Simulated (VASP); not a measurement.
# BeGe (P-3m1) in VASP: single point with PBE

Aim: the single point of BeGe with PBE.

All numbers are computed with VASP 6.6.1; they aren't measurements. Logs are shortened: lines on timing, memory, paths and dates and some standing lists are left out, and cuts for length are marked.

### 1 The cell of the first run

Symmetry: P-3m1, No. 164, trigonal system. The conventional cell has a = 2.788 Å, b = 2.788 Å, c = 8.865 Å, α = 90.00°, β = 90.00°, γ = 120.00°. Within 3.0 Å of Be (site symmetry 3m) lie 9 Be at 2.27 to 2.79 Å and 3 Ge at 2.53 Å. Ge (site symmetry 3m) has 3 Be at 2.53 Å and 6 Ge at 2.79 Å within 3.3 Å.

The cell was generated, and may not be a known phase.

### 2 Single point, PBE

INCAR

```
  PREC = Accurate
  ENCUT = 600
  EDIFF = 1E-6
  ISMEAR = 0
  SIGMA = 0.1
  LREAL = False
  LASPH = True
  NELM = 120
  ALGO = Normal
  ISIF = 2
  LWAVE = False
  LCHARG = False
  GGA = PE
  NBANDS = 24
  GGA_COMPAT = False
```

KPOINTS

```
regular mesh
0
Gamma
  9 9 2
```

POSCAR

```
BeGe
1.0
    2.7877242221      0.0000000000      0.0000000000
   -1.3938621111      2.4142399950      0.0000000000
    0.0000000000      0.0000000000      8.8651537696
Be Ge
2 2
Direct
    0.6666666667      0.3333333333      0.9095068068
    0.3333333333      0.6666666667      0.0904931932
    0.3333333333      0.6666666667      0.6886006825
    0.6666666667      0.3333333333      0.3113993175
```

Potentials or basis: VASP PAW PBE potentials, release 64 (Be, Ge_d).

Run with:

```sh
$ cat potpaw_PBE.64/Be/POTCAR potpaw_PBE.64/Ge_d/POTCAR > POTCAR
$ mpirun -np 1 vasp_std > vasp.out
```

OUTCAR:

```text
PREC = Accurate
   ENCUT = 600
   EDIFF = 1E-6
   ISMEAR = 0
   LREAL = False
   LASPH = True
   NELM = 120
   ISIF = 2
   GGA = PE

 ion  position               nearest neighbor table
   1  0.667  0.333  0.910-   2 2.27   2 2.27   2 2.27   3 2.53   3 2.53   3 2.53
   2  0.333  0.667  0.090-   1 2.27   1 2.27   1 2.27   4 2.53   4 2.53   4 2.53
   3  0.333  0.667  0.689-   1 2.53   1 2.53   1 2.53
   4  0.667  0.333  0.311-   2 2.53   2 2.53   2 2.53

  LATTYP: Found a hexagonal cell.
 ALAT       =     2.7877242221
 C/A-ratio  =     3.1800684226

  Lattice vectors:

 A1 = (   2.7877242221,   0.0000000000,   0.0000000000)
 A2 = (  -1.3938621111,   2.4142399950,   0.0000000000)
 A3 = (   0.0000000000,   0.0000000000,   8.8651537696)

Analysis of symmetry for initial positions (statically):
=====================================================================
 Subroutine PRICEL returns:
 Original cell was already a primitive cell.

 Routine SETGRP: Setting up the symmetry group for a
 hexagonal supercell.

 Subroutine GETGRP returns: Found 12 space group operations
 (whereof 12 operations were pure point group operations)
 out of a pool of 24 trial point group operations.

The static configuration has the point symmetry D_3d.

Analysis of symmetry for dynamics (positions and initial velocities):
=====================================================================
 Subroutine PRICEL returns:
 Original cell was already a primitive cell.

 Routine SETGRP: Setting up the symmetry group for a
 hexagonal supercell.

 Subroutine GETGRP returns: Found 12 space group operations
 (whereof 12 operations were pure point group operations)
 out of a pool of 24 trial point group operations.

The dynamic configuration has the point symmetry D_3d.

 Subroutine INISYM returns: Found 12 space group operations
 (whereof 12 operations are pure point group operations),
 and found     1 'primitive' translations

----------------------------------------------------------------------------------------

                                     Primitive cell

  volume of cell :      59.6646

  direct lattice vectors                    reciprocal lattice vectors
     2.787724222  0.000000000  0.000000000     0.358715540  0.207104514  0.000000000
    -1.393862111  2.414239995  0.000000000     0.000000000  0.414209027  0.000000000
     0.000000000  0.000000000  8.865153770     0.000000000  0.000000000  0.112801202

  length of vectors
     2.787724222  2.787724222  8.865153770     0.414209027  0.414209027  0.112801202

  position of ions in fractional coordinates (direct lattice)
     0.666666667  0.333333333  0.909506807
     0.333333333  0.666666667  0.090493193
     0.333333333  0.666666667  0.688600683
     0.666666667  0.333333333  0.311399317

  ion indices of the primitive-cell ions
   primitive index   ion index
                 1           1
                 2           2
                 3           3
                 4           4

----------------------------------------------------------------------------------------

 KPOINTS: regular mesh

Automatic generation of k-mesh.
 Grid dimensions read from file:
 generate k-points for:    9    9    2

 Generating k-lattice:

  Cartesian coordinates                     Fractional coordinates (reciprocal lattice)
     0.039857282  0.023011613  0.000000000     0.111111111 -0.000000000  0.000000000
     0.000000000  0.046023225  0.000000000     0.000000000  0.111111111  0.000000000
     0.000000000  0.000000000  0.056400601     0.000000000  0.000000000  0.500000000

  Length of vectors
     0.046023225  0.046023225  0.056400601

  Shift w.r.t. Gamma in fractional coordinates (k-lattice)
     0.000000000  0.000000000  0.000000000

 Subroutine IBZKPT returns following result:
 ===========================================

 Found     24 irreducible k-points:

 Following reciprocal coordinates:
            Coordinates               Weight
  0.000000  0.000000  0.000000      1.000000
  0.111111  0.000000  0.000000      6.000000
  0.222222  0.000000  0.000000      6.000000
  0.333333  0.000000  0.000000      6.000000
  0.444444  0.000000  0.000000      6.000000
  0.111111  0.111111  0.000000      6.000000
[... 16 lines left out ...]
  0.333333  0.222222  0.500000     12.000000
  0.333333  0.333333  0.500000      2.000000
   k-points           NKPTS =     24   k-points in BZ     NKDIM =     24   number of bands    NBANDS=     24
   number of dos      NEDOS =    301   number of ions     NIONS =      4
   total plane-waves  NPLWV =  41472
   dimension x,y,z NGX =    24 NGY =   24 NGZ =   72
   dimension x,y,z NGXF=    48 NGYF=   48 NGZF=  144
   ions per type =               2   2
   NGX,Y,Z   is equivalent  to a cutoff of  14.31, 14.31, 13.50 a.u.
   NGXF,Y,Z  is equivalent  to a cutoff of  28.62, 28.62, 27.00 a.u.
 SYSTEM =  unknown system
   PREC   = accura    normal or accurate (medium, high low for compatibility)
   ISTART =      0    job   : 0-new  1-cont  2-samecut
   ICHARG =      2    charge: 1-file 2-atom 10-const
   ISPIN  =      1    spin polarized calculation?
   LNONCOLLINEAR =      F non collinear calculations
   LSORBIT =      F    spin-orbit coupling
   LASPH  =      T    aspherical Exc in radial PAW
   ENCUT  =  600.0 eV  44.10 Ry    6.64 a.u.   5.57  5.57 17.71*2*pi/ulx,y,z
   NELM   =    120;   NELMIN=  2; NELMDL= -5     # of ELM steps
   EDIFF  = 0.1E-05   stopping-criterion for ELM
   LREAL  =      F    real-space projection
   EDIFFG = 0.1E-04   stopping-criterion for IOM
   NSW    =      0    number of steps for IOM
   IBRION =     -1    ionic relax: 0-MD 1-quasi-New 2-CG
   NFREE  =      0    steps in history (QN), initial steepest desc. (CG)
   ISIF   =      2    stress and relaxation
   ISYM   =      2    0-nonsym 1-usesym 2-fastsym
   POTIM  = 0.5000    time-step for ionic-motion
   TEBEG  =    0.0;   TEEND  =   0.0 temperature during run
   PSTRESS=    0.0 pullay stress
   NELECT =      32.0000    total number of electrons
   NUPDOWN=      -1.0000    fix difference up-down
   EMIN   =  10.00;   EMAX   =-10.00  energy-range for DOS
   EFERMI =   0.00;   METHOD = LEGACY
   ISMEAR =     0;   SIGMA  =   0.10  broadening in eV -4-tet -1-fermi 0-gaus
   EFERMI_NEDOS =   21; number of points for ismear=-14 and -15
   IALGO  =     38    algorithm
   IMIX   =      4    mixing-type and parameters
     AMIX     =   0.40;   BMIX     =  1.00
     AMIX_MAG =   1.60;   BMIX_MAG =  1.00
  volume/ion in A,a.u.               =      14.92       100.66
  Fermi-wavevector in a.u.,A,eV,Ry     =   1.330105  2.513534 24.071152  1.769180
  Thomas-Fermi vector in A             =   2.459217
   LORBIT       =      0    0 simple, 1 ext, 2 COOP (PROOUT), +10 PAW based schemes
   GGA     = PE    functional components
   LHFCALC =     F    Hartree Fock is set to
   AEXX    =    0.0000 exact exchange contribution
   IVDW    =     0    specifies the selected vdW correction
   LEPSILON=     F    determine dielectric tensor
   LRPA    =     F    only Hartree local field effects (RPA)
 non-spin polarized calculation
 Gauss-broadening in eV      SIGMA  =   0.10
  energy-cutoff  :      600.00
  volume of cell :       59.66
 maximum number of plane-waves:      2052
 NGX is ok and might be reduce to    24

 number of electron      31.9999993 magnetization

 Free energy of the ion-electron system (eV)
  ---------------------------------------------------
  ext. energy  EPLUGINS =         0.00000000
  ---------------------------------------------------
  free energy    TOTEN  =       -14.73312420 eV

  energy without entropy =      -14.72897596  energy(sigma->0) =      -14.73105008

 E-fermi :   5.9296     XC(G=0): -10.5469

 val. band max:        5.8939590801   @ k =   0.3333   0.3333   0.5000
 cond. band min:       5.9914431229   @ k =   0.3333   0.1111   0.0000
 fundamental gap:      0.0974840428
 Fermi energy:         5.9295852767

 k-point     1 :       0.0000    0.0000    0.0000
  band No.  band energies     occupation
      1     -18.7544      2.00000
      2     -18.7513      2.00000
      3     -18.7513      2.00000
      4     -18.7511      2.00000
      5     -18.7511      2.00000
      6     -18.7500      2.00000
[... 16 lines left out ...]
     23      16.6685      0.00000
     24      17.1244      0.00000

 k-point     2 :       0.1111    0.0000    0.0000
  band No.  band energies     occupation
      1     -18.7593      2.00000
      2     -18.7587      2.00000
      3     -18.7381      2.00000
      4     -18.7344      2.00000
      5     -18.7330      2.00000
      6     -18.7328      2.00000
[... 16 lines left out ...]
     23      15.9751      0.00000
     24      16.6901      0.00000

 k-point     3 :       0.2222    0.0000    0.0000
  band No.  band energies     occupation
      1     -18.7788      2.00000
      2     -18.7781      2.00000
      3     -18.6990      2.00000
      4     -18.6953      2.00000
      5     -18.6862      2.00000
      6     -18.6860      2.00000
[... 16 lines left out ...]
     23      14.6151      0.00000
     24      15.3919      0.00000

 k-point     4 :       0.3333    0.0000    0.0000
  band No.  band energies     occupation
      1     -18.8014      2.00000
      2     -18.8003      2.00000
      3     -18.7074      2.00000
      4     -18.7047      2.00000
      5     -18.6552      2.00000
      6     -18.6541      2.00000
[... 16 lines left out ...]
     23      13.5017      0.00000
     24      13.5847      0.00000

 k-point     5 :       0.4444    0.0000    0.0000
  band No.  band energies     occupation
      1     -18.8163      2.00000
      2     -18.8150      2.00000
      3     -18.7272      2.00000
      4     -18.7240      2.00000
      5     -18.6586      2.00000
      6     -18.6557      2.00000
[... 451 lines left out ...]
 k-point    22 :       0.2222    0.2222    0.5000
  band No.  band energies     occupation
      1     -18.7513      2.00000
      2     -18.7509      2.00000
      3     -18.7084      2.00000
      4     -18.7067      2.00000
      5     -18.6925      2.00000
      6     -18.6924      2.00000
[... 16 lines left out ...]
     23      11.8134      0.00000
     24      12.9953      0.00000

 k-point    23 :       0.3333    0.2222    0.5000
  band No.  band energies     occupation
      1     -18.7440      2.00000
      2     -18.7430      2.00000
      3     -18.7151      2.00000
      4     -18.7125      2.00000
      5     -18.6810      2.00000
      6     -18.6780      2.00000
[... 16 lines left out ...]
     23      11.3549      0.00000
     24      12.5627      0.00000

 k-point    24 :       0.3333    0.3333    0.5000
  band No.  band energies     occupation
      1     -18.7029      2.00000
      2     -18.7029      2.00000
      3     -18.7014      2.00000
      4     -18.6966      2.00000
      5     -18.6838      2.00000
      6     -18.6838      2.00000
[... 16 lines left out ...]
     23      11.5795      0.00000
     24      11.5795      0.00000

------------------------ aborting loop because EDIFF is reached ----------------------------------------

  FORCE on cell =-STRESS in cart. coord.  units (eV):
  Direction    XX          YY          ZZ          XY          YZ          ZX
  --------------------------------------------------------------------------------------
  -------------------------------------------------------------------------------------
  Total        0.1546957      0.1546957     -0.0713528     -0.0000000      0.0000000      0.0000000
  in kB        4.1540557      4.1540557     -1.9160415     -0.0000000      0.0000000      0.0000000
  external PRESSURE =       2.1306899 kB  Pullay stress =       0.0000000 kB

 VOLUME and BASIS-vectors are now :
 -----------------------------------------------------------------------------
  energy-cutoff  :      600.00
  volume of cell :       59.66
      direct lattice vectors                 reciprocal lattice vectors
     2.787724222  0.000000000  0.000000000     0.358715540  0.207104514  0.000000000
    -1.393862111  2.414239995  0.000000000     0.000000000  0.414209027  0.000000000
     0.000000000  0.000000000  8.865153770     0.000000000  0.000000000  0.112801202

 POSITION                                       TOTAL-FORCE (eV/Angst)
 -----------------------------------------------------------------------------------
      1.39386      0.80475      8.06292        -0.000000     -0.000000     -0.020511
     -0.00000      1.60949      0.80224         0.000000      0.000000      0.020511
     -0.00000      1.60949      6.10455         0.000000     -0.000000      0.012740
      1.39386      0.80475      2.76060        -0.000000      0.000000     -0.012740
 -----------------------------------------------------------------------------------
    total drift:                                0.000000     -0.000000      0.000000

  FREE ENERGIE OF THE ION-ELECTRON SYSTEM (eV)
  ---------------------------------------------------
  free  energy   TOTEN  =       -14.7331242035 eV

  energy  without entropy=      -14.7289759644  energy(sigma->0) =      -14.73105008
```

Run time: 40 s. Hardware: 1 thread of AMD EPYC (Zen 3), shared host; peak memory 0.17 GiB.

Results:

* Free energy: -14.7331 eV
* Pressure: 0.2 GPa
* Largest force: 0.021 eV/Å
* Band gap on the k mesh: zero (bands 16 and 17 overlap by 6.65 eV)

Forces on the atoms (eV/Å):
```
Be   0.000  0.000 -0.021
Be   0.000  0.000  0.021
Ge   0.000  0.000  0.013
Ge   0.000  0.000 -0.013
```

Stress tensor (GPa, compression positive):
```
 0.42  0.00  0.00
 0.00  0.42  0.00
 0.00  0.00 -0.19
```

Levels at points of the mesh, in eV from the Fermi level:
| k point | band 14 | band 15 | band 16 | band 17 | band 18 | band 19 |
| --- | --- | --- | --- | --- | --- | --- |
| (0.00, 0.00, 0.00) | -4.14 | -3.87 | 5.28 | 5.50 | 8.37 | 8.37 |
| (0.00, 0.00, 0.50) | -5.92 | -1.76 | 2.25 | 8.40 | 8.40 | 9.50 |

The gap in the log of VASP goes by the Fermi energy; the results here count the filled bands.